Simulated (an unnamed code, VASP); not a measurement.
MgTe in VASP and in the unnamed code

```
CELL_PARAMETERS angstrom
6.43886 0.00000 6.43886
6.43886 6.43886 0.00000
0.00000 6.43886 6.43886
ATOMIC_POSITIONS crystal
Mg 0.50000 0.50000 0.00000
Mg 0.50000 0.00000 0.00000
Mg 0.00000 0.50000 0.00000
Mg 0.00000 0.00000 0.00000
Mg 0.50000 0.50000 0.50000
Mg 0.50000 0.00000 0.50000
Mg 0.00000 0.50000 0.50000
Mg 0.00000 0.00000 0.50000
Te 0.37500 0.37500 0.37500
Te 0.37500 0.87500 0.37500
Te 0.87500 0.37500 0.37500
Te 0.87500 0.87500 0.37500
Te 0.37500 0.37500 0.87500
Te 0.37500 0.87500 0.87500
Te 0.87500 0.37500 0.87500
Te 0.87500 0.87500 0.87500
```

Alike in both runs: functional PBEsol; k mesh 6 × 6 × 6; occupations gaussian, width 0.1 eV; no spin polarisation.

The unnamed code relaxed the structure, and its values are those at the end. VASP's run is a single point on that final structure, the one shown.

|  | VASP | unnamed code |
| --- | --- | --- |
| version | VASP 6.6.1 | unnamed code |
| potentials or method | VASP PAW PBE potentials, release 64 (Mg, Te), cutoff 600 eV | scalar-relativistic, plane waves, PAW |
| valence electrons in the cell | 64 | 208 |

```csv
,VASP,unnamed code,unnamed code less VASP
gap on the k mesh at the Fermi level (eV),2.35,2.35,-0.002
least direct gap on the mesh (eV),2.35,2.35,-0.002
pressure (GPa),0.0,0.0,-0.03
```

VASP's potentials were made for PBE, not for PBEsol. The functional is the same, so the differences come from potentials, cutoffs and numerics. VASP's potentials hold 64 valence electrons a cell and the unnamed code's 208, so a difference there can come from the potentials and not from the codes.

Neither program's run includes spin-orbit coupling.

How long it took:

|  | VASP | unnamed code |
| --- | --- | --- |
| wall time | not given | 82 s |
| run on | 1 core | 2 threads |
| processor | Intel Xeon Platinum 8259CL (Skylake/Cascade Lake) | AMD EPYC 7R43 (Zen 3) |
| launch command | `mpirun -np 1 vasp_std > vasp.out` | `dft run input.yaml --threads 2 --pin off --max-ram 5120MiB --backend cpu --events-out ev --progress --plain --runs-dir out` |

Each time is that of a single run on a shared host, so it is rough. The unnamed code's time covers its whole relaxation, of 2 steps. The unnamed code was a development build.
